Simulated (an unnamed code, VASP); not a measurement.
## Li3S2 in VASP and in the unnamed code

INCAR

```
SYSTEM = Li3S2
ALGO = Normal
EDIFF = 1E-6
EDIFFG = -0.04
ENCUT = 600
GGA = PE
IBRION = 2
ISIF = 3
ISMEAR = 0
LASPH = .TRUE.
LCHARG = .FALSE.
LREAL = .FALSE.
LWAVE = .FALSE.
NELM = 100
NSW = 90
PREC = Accurate
SIGMA = 0.1
```

Contents of KPOINTS:

```
k-points
0
G
  4 4 4
  0 0 0
```

The input POSCAR:

```
Li3S2
1.0
    3.8831646000      0.0000000000      0.0000000000
    0.0000000000      3.8831646000      0.0000000000
    0.0000000000      0.0000000000      5.6307138800
Li S
3 2
Direct
    0.5000000000      0.5000000000      0.5000000000
    0.5000000000      0.5000000000      0.8189840400
    0.5000000000      0.5000000000      0.1810159600
    0.0000000000      0.5000000000      0.0000000000
    0.5000000000      0.0000000000      0.0000000000
```

Input for the unnamed code:

```yaml
crystal:
  lattice:
    - [3.8831646, 0.0, 0.0]
    - [0.0, 3.8831646, 0.0]
    - [0.0, 0.0, 5.63071388]
  atoms:
    - { symbol: Li, position: [0.5, 0.5, 0.5] }
    - { symbol: Li, position: [0.5, 0.5, 0.81898404] }
    - { symbol: Li, position: [0.5, 0.5, 0.18101596] }
    - { symbol: S, position: [0.0, 0.5, 0.0] }
    - { symbol: S, position: [0.5, 0.0, 0.0] }
basis:
  ecutwfc: 420
kpoints:
  mp_grid: { grid: [4, 4, 4] }
hamiltonian:
  xc: pbe
scf:
  occupations: { method: gaussian, width: 0.1 }
  lower_state_search: "off"
output:
  forces: true
  stress: true
  eigenvalues: true
relax:
  adjacent_minimum: "off"
  f_tol: 0.04
  max_steps: 70
  cell: { stress_tol: 0.4 }
```

Alike in both runs: task relaxation of cell and atoms; functional PBE; k mesh 4 × 4 × 4; occupations gaussian, width 0.1 eV; no spin polarisation.

|  | VASP | unnamed code |
| --- | --- | --- |
| version | VASP 6.6.1 | unnamed code |
| potentials or method | VASP PAW PBE potentials, release 64 (Li_sv, S), cutoff 600 eV | scalar-relativistic, plane waves, PAW |
| valence electrons in the cell | 21 | 21 |

The unnamed code gave:

| Property | Result |
| --- | --- |
| gap on the k mesh at the Fermi level, each at its own relaxed structure (eV) | none |
| relaxed volume (Å³/atom) | 29.68 |
| relaxed cell length with the largest relative difference (Å) | 9.856 |

Which values does VASP return?

gap on the k mesh at the Fermi level, each at its own relaxed structure (eV): none; relaxed volume (Å³/atom): 24.72; relaxed cell length with the largest relative difference (Å): 7.968.

A gap of «none» marks a metal or a gap that the smearing closes. One of these differences is far larger than is usual between the two programs; its cause wasn't traced.

The k mesh is coarse, so the values compare programs but aren't converged. Noted on VASP's run: the cutoff is short for stress, so the pressure is rough; the volume moved by over 15 %.

Run times:

- unnamed code: 34 s of wall time on 1 thread of an AMD EPYC 7R32 (Zen 2), started by `dft run input.yaml --threads 1 --pin off --max-ram 2560MiB --backend cpu --events-out ev --progress --plain --runs-dir out`.

Each run was timed once on a host shared with other jobs, which can slow it. The unnamed code's time covers its whole relaxation, of 21 steps. The unnamed code was a development build. These times show the scale of the cost.
